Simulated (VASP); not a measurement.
# InSb in VASP: notebook

The runs below take InSb through single point, with PBE+D3(BJ).

Program: VASP 6.6.1. These are calculated values, not measurements. Logs are shortened: lines on timing, memory, paths and dates and some standing lists are left out, and cuts for length are marked.

**1. The cell of the first run**

The cell holds a slab with vacuum, 4 atoms: a = 4.645 Å, b = 4.645 Å, c = 19.049 Å, α = 90.00°, β = 90.00°, γ = 120.00°.

**2. Single point, PBE+D3(BJ) (layers slid over each other)**

Input file INCAR:

```
ALGO = Normal ; DIPOL = 0.5 0.5 0.385
EDIFF = 1E-6 ; ENCUT = 400
GGA = PE ; GGA_COMPAT = False
IDIPOL = 3 ; ISIF = 2
ISMEAR = 0 ; IVDW = 12
LASPH = True ; LCHARG = True
LDIPOL = True ; LELF = True
LREAL = False ; LVACPOTAV = True
LVHAR = True ; LWAVE = False
NBANDS = 26 ; NELM = 120
NELMDL = -8 ; PREC = Accurate
SIGMA = 0.05
```

Input file KPOINTS:

```
k-points
0
Gamma
  6 6 1
```

Input file POSCAR:

```
InSb
1.0
    4.6453220799      0.0000000000      0.0000000000
   -2.3226610400      4.0229669299      0.0000000000
    0.0000000000      0.0000000000     19.0491156800
In Sb
2 2
Direct
    0.3333333333      0.6666666667      0.2768925303
    1.1111111111      1.2222222222      0.5327867104
    0.6666666667      0.3333333333      0.2362314385
    0.7777777778      1.5555555556      0.4921256187
```

Potentials or basis: VASP PAW PBE potentials, release 64 (In_d, Sb).

Command:

```bash
$ cat potpaw_PBE.64/In_d/POTCAR potpaw_PBE.64/Sb/POTCAR > POTCAR
$ mpirun -np 1 vasp_std > vasp.out
```

OUTCAR:

```text
EDIFF = 1E-6
   ENCUT = 400
   GGA = PE
   ISIF = 2
   ISMEAR = 0
   IVDW = 12
   LASPH = True
   LREAL = False
   NELM = 120
   NELMDL = -8
   PREC = Accurate
 IVDW          = 12

 ion  position               nearest neighbor table
   1  0.333  0.667  0.277-   3 2.79   3 2.79   3 2.79
   2  0.111  0.222  0.533-   4 2.79   4 2.79   4 2.79
   3  0.667  0.333  0.236-   1 2.79   1 2.79   1 2.79
   4  0.778  0.556  0.492-   2 2.79   2 2.79   2 2.79

  LATTYP: Found a hexagonal cell.
 ALAT       =     4.6453220799
 C/A-ratio  =     4.1007093485

  Lattice vectors:

 A1 = (   4.6453220799,   0.0000000000,   0.0000000000)
 A2 = (  -2.3226610400,   4.0229669299,   0.0000000000)
 A3 = (   0.0000000000,   0.0000000000,  19.0491156800)

Analysis of symmetry for initial positions (statically):
=====================================================================
 Subroutine PRICEL returns:
 Original cell was already a primitive cell.

 Routine SETGRP: Setting up the symmetry group for a
 hexagonal supercell.

 Subroutine GETGRP returns: Found  2 space group operations
 (whereof  2 operations were pure point group operations)
 out of a pool of 24 trial point group operations.

The static configuration has the point symmetry C_1h.

Analysis of symmetry for dynamics (positions and initial velocities):
=====================================================================
 Subroutine PRICEL returns:
 Original cell was already a primitive cell.

 Routine SETGRP: Setting up the symmetry group for a
 hexagonal supercell.

 Subroutine GETGRP returns: Found  2 space group operations
 (whereof  2 operations were pure point group operations)
 out of a pool of 24 trial point group operations.

The dynamic configuration has the point symmetry C_1h.

 Subroutine INISYM returns: Found  2 space group operations
 (whereof  2 operations are pure point group operations),
 and found     1 'primitive' translations

----------------------------------------------------------------------------------------

                                     Primitive cell

  volume of cell :     355.9894

  direct lattice vectors                    reciprocal lattice vectors
     4.645322080  0.000000000  0.000000000     0.215270326  0.124286381  0.000000000
    -2.322661040  4.022966930  0.000000000     0.000000000  0.248572762  0.000000000
     0.000000000  0.000000000 19.049115680     0.000000000  0.000000000  0.052495875

  length of vectors
     4.645322080  4.645322080 19.049115680     0.248572762  0.248572762  0.052495875

  position of ions in fractional coordinates (direct lattice)
     0.333333333  0.666666667  0.276892530
     0.111111111  0.222222222  0.532786710
     0.666666667  0.333333333  0.236231438
     0.777777778  0.555555556  0.492125619

  ion indices of the primitive-cell ions
   primitive index   ion index
                 1           1
                 2           2
                 3           3
                 4           4

----------------------------------------------------------------------------------------

 KPOINTS: k-points

Automatic generation of k-mesh.
 Grid dimensions read from file:
 generate k-points for:    6    6    1

 Generating k-lattice:

  Cartesian coordinates                     Fractional coordinates (reciprocal lattice)
     0.035878388  0.020714397  0.000000000     0.166666667  0.000000000  0.000000000
     0.000000000  0.041428794  0.000000000     0.000000000  0.166666667  0.000000000
     0.000000000  0.000000000  0.052495875     0.000000000  0.000000000  1.000000000

  Length of vectors
     0.041428794  0.041428794  0.052495875

  Shift w.r.t. Gamma in fractional coordinates (k-lattice)
     0.000000000  0.000000000  0.000000000

 Subroutine IBZKPT returns following result:
 ===========================================

 Found     13 irreducible k-points:

 Following reciprocal coordinates:
            Coordinates               Weight
  0.000000  0.000000  0.000000      1.000000
  0.166667 -0.000000  0.000000      4.000000
  0.000000  0.166667  0.000000      2.000000
  0.333333  0.000000  0.000000      4.000000
  0.000000  0.333333  0.000000      2.000000
  0.500000  0.000000  0.000000      2.000000
  0.000000  0.500000  0.000000      1.000000
  0.166667  0.166667  0.000000      4.000000
 -0.333333  0.166667  0.000000      2.000000
  0.333333  0.166667  0.000000      4.000000
 -0.166667  0.500000  0.000000      4.000000
  0.500000  0.333333  0.000000      4.000000
  0.333333  0.333333  0.000000      2.000000
   k-points           NKPTS =     13   k-points in BZ     NKDIM =     13   number of bands    NBANDS=     26
   number of dos      NEDOS =    301   number of ions     NIONS =      4
   total plane-waves  NPLWV = 113400
   dimension x,y,z NGX =    30 NGY =   30 NGZ =  126
   dimension x,y,z NGXF=    60 NGYF=   60 NGZF=  252
   ions per type =               2   2
   NGX,Y,Z   is equivalent  to a cutoff of  10.74, 10.74, 11.00 a.u.
   NGXF,Y,Z  is equivalent  to a cutoff of  21.47, 21.47, 21.99 a.u.
 SYSTEM =  unknown system
   PREC   = accura    normal or accurate (medium, high low for compatibility)
   ISTART =      0    job   : 0-new  1-cont  2-samecut
   ICHARG =      2    charge: 1-file 2-atom 10-const
   ISPIN  =      1    spin polarized calculation?
   LNONCOLLINEAR =      F non collinear calculations
   LSORBIT =      F    spin-orbit coupling
   LASPH  =      T    aspherical Exc in radial PAW
   ENCUT  =  400.0 eV  29.40 Ry    5.42 a.u.   7.58  7.58 31.06*2*pi/ulx,y,z
   NELM   =    120;   NELMIN=  2; NELMDL= -8     # of ELM steps
   EDIFF  = 0.1E-05   stopping-criterion for ELM
   LREAL  =      F    real-space projection
   EDIFFG = 0.1E-04   stopping-criterion for IOM
   NSW    =      0    number of steps for IOM
   IBRION =     -1    ionic relax: 0-MD 1-quasi-New 2-CG
   NFREE  =      0    steps in history (QN), initial steepest desc. (CG)
   ISIF   =      2    stress and relaxation
   ISYM   =      2    0-nonsym 1-usesym 2-fastsym
   POTIM  = 0.5000    time-step for ionic-motion
   TEBEG  =    0.0;   TEEND  =   0.0 temperature during run
   PSTRESS=    0.0 pullay stress
   NELECT =      36.0000    total number of electrons
   NUPDOWN=      -1.0000    fix difference up-down
   EMIN   =  10.00;   EMAX   =-10.00  energy-range for DOS
   EFERMI =   0.00;   METHOD = LEGACY
   ISMEAR =     0;   SIGMA  =   0.05  broadening in eV -4-tet -1-fermi 0-gaus
   EFERMI_NEDOS =   21; number of points for ismear=-14 and -15
   IALGO  =     38    algorithm
   IMIX   =      4    mixing-type and parameters
     AMIX     =   0.40;   BMIX     =  1.00
     AMIX_MAG =   1.60;   BMIX_MAG =  1.00
  volume/ion in A,a.u.               =      89.00       600.58
  Fermi-wavevector in a.u.,A,eV,Ry     =   0.762717  1.441326  7.915011  0.581737
  Thomas-Fermi vector in A             =   1.862240
   LORBIT       =      0    0 simple, 1 ext, 2 COOP (PROOUT), +10 PAW based schemes
   GGA     = PE    functional components
   LHFCALC =     F    Hartree Fock is set to
   AEXX    =    0.0000 exact exchange contribution
   IVDW    =    12    specifies the selected vdW correction
   LEPSILON=     F    determine dielectric tensor
   LRPA    =     F    only Hartree local field effects (RPA)
 non-spin polarized calculation
 Gauss-broadening in eV      SIGMA  =   0.05
  energy-cutoff  :      400.00
  volume of cell :      355.99
 maximum number of plane-waves:      6493
   NGX = 15   NGY = 15   NGZ = 63

 number of electron      36.0000005 magnetization

 dipolmoment           0.000000      0.000000     -0.121227 electrons x Angstroem

 Free energy of the ion-electron system (eV)
  ---------------------------------------------------
  ext. energy  EPLUGINS =         0.00000000
  ---------------------------------------------------
  free energy    TOTEN  =       -12.38902567 eV

  energy without entropy =      -12.38900544  energy(sigma->0) =      -12.38901556

 E-fermi :  -0.8042     XC(G=0):  -4.2000

 val. band max:       -0.9175989995   @ k =   0.3333   0.3333   0.0000
 cond. band min:      -0.6994445131   @ k =   0.0000   0.0000   0.0000
 fundamental gap:      0.2181544864
 Fermi energy:        -0.8042391756

 k-point     1 :       0.0000    0.0000    0.0000
  band No.  band energies     occupation
      1     -15.6638      2.00000
      2     -15.6009      2.00000
      3     -15.6007      2.00000
      4     -15.5276      2.00000
      5     -15.5266      2.00000
      6     -15.1659      2.00000
[... 18 lines left out ...]
     25       3.1685      0.00000
     26       3.1908      0.00000

 k-point     2 :       0.1667   -0.0000    0.0000
  band No.  band energies     occupation
      1     -15.6592      2.00000
      2     -15.6067      2.00000
      3     -15.5998      2.00000
      4     -15.5300      2.00000
      5     -15.5211      2.00000
      6     -15.1611      2.00000
[... 18 lines left out ...]
     25       3.3979      0.00000
     26       3.4988      0.00000

 k-point     3 :       0.0000    0.1667    0.0000
  band No.  band energies     occupation
      1     -15.6594      2.00000
      2     -15.6066      2.00000
      3     -15.5999      2.00000
      4     -15.5292      2.00000
      5     -15.5218      2.00000
      6     -15.1612      2.00000
[... 18 lines left out ...]
     25       3.3732      0.00000
     26       3.5136      0.00000

 k-point     4 :       0.3333    0.0000    0.0000
  band No.  band energies     occupation
      1     -15.6523      2.00000
      2     -15.6164      2.00000
      3     -15.5986      2.00000
      4     -15.5352      2.00000
      5     -15.5088      2.00000
      6     -15.1538      2.00000
[... 18 lines left out ...]
     25       4.5390      0.00000
     26       4.6097      0.00000
[... 177 lines left out ...]
      1     -15.6482      2.00000
      2     -15.6198      2.00000
      3     -15.6000      2.00000
      4     -15.5353      2.00000
      5     -15.5053      2.00000
      6     -15.1491      2.00000
[... 18 lines left out ...]
     25       4.2278      0.00000
     26       4.8033      0.00000

 k-point    12 :       0.5000    0.3333    0.0000
  band No.  band energies     occupation
      1     -15.6475      2.00000
      2     -15.6202      2.00000
      3     -15.5998      2.00000
      4     -15.5361      2.00000
      5     -15.5049      2.00000
      6     -15.1485      2.00000
[... 18 lines left out ...]
     25       4.3324      0.00000
     26       4.8507      0.00000

 k-point    13 :       0.3333    0.3333    0.0000
  band No.  band energies     occupation
      1     -15.6428      2.00000
      2     -15.6231      2.00000
      3     -15.6013      2.00000
      4     -15.5352      2.00000
      5     -15.5049      2.00000
      6     -15.1433      2.00000
[... 18 lines left out ...]
     25       4.3037      0.00000
     26       4.9119      0.00000

------------------------ aborting loop because EDIFF is reached ----------------------------------------

 Edisp (eV)   -0.74571

 E8    (eV) :    -0.3678

  FORCE on cell =-STRESS in cart. coord.  units (eV):
  Direction    XX          YY          ZZ          XY          YZ          ZX
  --------------------------------------------------------------------------------------
  -------------------------------------------------------------------------------------
  Total      -0.15235    -0.12975    -0.55468     0.00000     0.08673    -0.00000
  in kB      -0.68567    -0.58395    -2.49642     0.00000     0.39034    -0.00000
  external pressure =       -1.26 kB  Pullay stress =        0.00 kB

 VOLUME and BASIS-vectors are now :
 -----------------------------------------------------------------------------
  energy-cutoff  :      400.00
  volume of cell :      355.99
      direct lattice vectors                 reciprocal lattice vectors
     4.645322080  0.000000000  0.000000000     0.215270326  0.124286381  0.000000000
    -2.322661040  4.022966930  0.000000000     0.000000000  0.248572762  0.000000000
     0.000000000  0.000000000 19.049115680     0.000000000  0.000000000  0.052495875

 POSITION                                       TOTAL-FORCE (eV/Angst)
 -----------------------------------------------------------------------------------
     -0.00000      2.68198      5.27456        -0.000000      0.011544      0.126172
     -0.00000      0.89399     10.14912         0.000000     -0.020182      0.023723
      2.32266      1.34099      4.50000         0.000000     -0.031100      0.002354
      2.32266      2.23498      9.37456        -0.000000      0.039738     -0.152248
 -----------------------------------------------------------------------------------
    total drift:                               -0.000001     -0.000086     -0.000362

  FREE ENERGIE OF THE ION-ELECTRON SYSTEM (eV)
  ---------------------------------------------------
  free  energy   TOTEN  =       -13.1347308076 eV

  energy  without entropy=      -13.1347105781  energy(sigma->0) =      -13.13472069

 vacuum level on the upper side and lower side of the slab         3.007         4.180
```

It took 2.3 min on 1 thread of Intel Xeon 8481C, shared host; peak memory 0.37 GiB.

Results:

| Item | Value |
| --- | --- |
| Free energy | -13.1347 eV |
| Largest force | 0.157 eV/Å |
| Band gap on the k mesh | 0.22 eV (least direct gap 0.24 eV) |
| Dispersion energy per atom | -0.186 eV |

Forces on the atoms (eV/Å):
```
In   0.000  0.012  0.126
In   0.000 -0.020  0.024
Sb   0.000 -0.031  0.002
Sb   0.000  0.040 -0.152
```

Caveat: the cell differs from its parent crystal (layers slid over each other); semilocal functionals underestimate gaps, and a narrow one can read as zero; spin-orbit coupling is left out, which moves the levels of the heavy elements.

**3. Single point, PBE+D3(BJ) (layers slid over each other)**

Input file INCAR:

```
SYSTEM = InSb
  ALGO = Normal
  DIPOL = 0.5 0.5 0.385
  EDIFF = 1E-6
  ENCUT = 400
  GGA = PE
  GGA_COMPAT = .False.
  IDIPOL = 3
  ISIF = 2
  ISMEAR = 0
  IVDW = 12
  LASPH = .True.
  LCHARG = .False.
  LDIPOL = .True.
  LREAL = .False.
  LWAVE = .False.
  NBANDS = 26
  NELM = 120
  NELMDL = -8
  PREC = Accurate
  SIGMA = 0.05
```

Input file KPOINTS:

```
k-points
0
Gamma
  6 6 1
  0 0 0
```

Input file POSCAR:

```
InSb
1.0
    4.6453220799      0.0000000000      0.0000000000
   -2.3226610400      4.0229669299      0.0000000000
    0.0000000000      0.0000000000     19.0491156800
In Sb
2 2
Direct
    0.3333333333      0.6666666667      0.2768925303
    0.7777777778      0.5555555556      0.5327867104
    0.6666666667      0.3333333333      0.2362314385
    0.4444444444      0.8888888889      0.4921256187
```

Potentials or basis: VASP PAW PBE potentials, release 64 (In_d, Sb).

Command:

```bash
$ cat potpaw_PBE.64/In_d/POTCAR potpaw_PBE.64/Sb/POTCAR > POTCAR
$ mpirun -np 1 vasp_std > vasp.out
```

Run time: 4.3 min. Hardware: 1 thread of Intel Xeon (Emerald Rapids), shared host; peak memory 0.36 GiB.

It converged, with:

* Free energy: -13.1689 eV
* Largest force: 0.210 eV/Å
* Band gap on the k mesh: 0.07 eV
* Dispersion energy per atom: -0.186 eV

Forces on the atoms (eV/Å):
```
In   0.000  0.016  0.210
In   0.000  0.009 -0.049
Sb   0.000  0.012 -0.020
Sb   0.000 -0.038 -0.141
```

Levels at points of the mesh, in eV from the valence-band top:
| k point | band 14 | band 15 | band 16 | band 17 | band 18 | band 19 | band 20 | band 21 | band 22 | band 23 |
| --- | --- | --- | --- | --- | --- | --- | --- | --- | --- | --- |
| (0.00, 0.00, 0.00) | -2.20 | -0.72 | -0.72 | 0.00 | 0.00 | 0.07 | 0.75 | 2.04 | 3.37 | 3.40 |
| (0.50, 0.00, 0.00) | -4.99 | -1.88 | -1.41 | -1.15 | -0.41 | 0.41 | 1.45 | 1.62 | 2.41 | 4.44 |
| (0.00, 0.50, 0.00) | -4.99 | -1.88 | -1.36 | -1.16 | -0.54 | 0.56 | 1.37 | 1.61 | 2.42 | 4.60 |

Caveat: the cell differs from its parent crystal (layers slid over each other); semilocal functionals underestimate gaps, and a narrow one can read as zero; spin-orbit coupling is left out, which moves the levels of the heavy elements.

**4. Single point, PBE+D3(BJ) (layers slid over each other)**

Input file INCAR:

```
  PREC = Accurate
  ENCUT = 400
  EDIFF = 1E-6
  ISMEAR = 0
  SIGMA = 0.05
  LREAL = F
  LASPH = T
  NELM = 120
  ALGO = Normal
  ISIF = 2
  LWAVE = F
  LCHARG = F
  LDIPOL = T
  IDIPOL = 3
  DIPOL = 0.5 0.5 0.385
  GGA = PE
  IVDW = 12
  NBANDS = 26
  GGA_COMPAT = F
  NELMDL = -8
```

Input file KPOINTS:

```
regular mesh
0
Gamma
  6 6 1
```

Input file POSCAR:

```
InSb
1.0
    4.6453220799      0.0000000000      0.0000000000
   -2.3226610400      4.0229669299      0.0000000000
    0.0000000000      0.0000000000     19.0491156800
In Sb
2 2
Direct
    0.3333333333      0.6666666667      0.2768925303
    0.8888888889      0.4444444444      0.5327867104
    0.6666666667      0.3333333333      0.2362314385
    0.5555555556      0.7777777778      0.4921256187
```

Command:

```bash
$ cat potpaw_PBE.64/In_d/POTCAR potpaw_PBE.64/Sb/POTCAR > POTCAR
$ mpirun -np 1 vasp_std > vasp.out
```

Run time: 2.5 min. Hardware: 1 thread of Intel Xeon 8481C, shared host; peak memory 0.36 GiB.

Results (log left out):

```
Free energy                : -13.1720 eV
Largest force              : 0.216 eV/Å
Band gap on the k mesh     : 0.07 eV
Dispersion energy per atom : -0.186 eV
```

Forces in eV/Å, atoms in the order of the input:
```
In   0.023  0.013  0.215
In  -0.005 -0.003 -0.056
Sb  -0.007 -0.004 -0.018
Sb  -0.011 -0.006 -0.141
```

Levels at points of the mesh, in eV from the valence-band top:
```tsv
k point	band 16	band 17	band 18	band 19	band 20	band 21
(0.00, 0.00, 0.00)	-0.72	0.00	0.00	0.07	0.74	2.03
(0.50, 0.00, 0.00)	-1.40	-1.16	-0.43	0.41	1.42	1.66
(0.00, 0.50, 0.00)	-1.39	-1.15	-0.49	0.49	1.38	1.63
```

Caveat: the cell differs from its parent crystal (layers slid over each other); semilocal functionals underestimate gaps, and a narrow one can read as zero; spin-orbit coupling is left out, which moves the levels of the heavy elements.

**5. The runs side by side**

| cell | gap on the mesh (eV) | largest force (eV/Å) |
| --- | --- | --- |
| as given, atomic positions A | 0.22 | 0.16 |
| as given, atomic positions B | 0.07 | 0.21 |
| as given, atomic positions C | 0.07 | 0.22 |

Alike in all rows: task single point; level PBE+D3(BJ); potentials or basis VASP PAW PBE potentials, release 64 (In_d, Sb); no spin polarisation; k mesh 6 × 6 × 1; cutoff (eV) 400; smearing gaussian 0.05 eV.

Caveats: semilocal functionals underestimate gaps, and a narrow one can read as zero; spin-orbit coupling is left out, which moves the levels of the heavy elements.

Total energies depend on the potentials used, so only differences within one code and one set of settings carry meaning.
